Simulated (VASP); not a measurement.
A run of VASP 6.6.1 is set up as follows.

INCAR

```
SYSTEM = CsCl
ALGO = Normal
EDIFF = 1E-6
ENCUT = 400
GGA = PE
GGA_COMPAT = .FALSE.
ISIF = 2
ISMEAR = 0
LASPH = .TRUE.
LCHARG = .TRUE.
LNONCOLLINEAR = .TRUE.
LORBIT = 11
LORBMOM = .TRUE.
LREAL = .FALSE.
LSORBIT = .TRUE.
LVHAR = .TRUE.
LWAVE = .FALSE.
MAGMOM = 0 0 0.5 0 0 0.5
NBANDS = 28
NELM = 200
PREC = Accurate
SIGMA = 0.05
```

KPOINTS

```
k-points
0
G
  1 1 10
  0 0 0
```

The input POSCAR:

```
CsCl
1.0
    9.0000000000      0.0000000000      0.0000000000
    0.0000000000      9.3000000000      0.0000000000
    0.0000000000      0.0000000000      6.3687636868
Cs Cl
1 1
Direct
    0.5000000000      0.5000000000     -0.0174741882
    0.5000000000      0.5000000000      0.4824741882
```

Potentials or basis: VASP PAW PBE potentials, release 64 (Cs_sv, Cl).

Launch:

```bash
$ cat potpaw_PBE.64/Cs_sv/POTCAR potpaw_PBE.64/Cl/POTCAR > POTCAR
$ mpirun -np 1 vasp_ncl > vasp.out
```

Estimate the net moment.

0.00 μB per cell.

Moments on the atoms (μB; x, y, z):
```
Cs  0.00 0.00 0.00
Cl  0.00 0.00 0.00
```

Run time: the PBE single point with spin-orbit coupling behind this (2 atoms in its input) needed 5.4 min (wall time) on one MPI rank of Intel Xeon Platinum 8488C (Sapphire Rapids). The host was shared, so the time is rough.
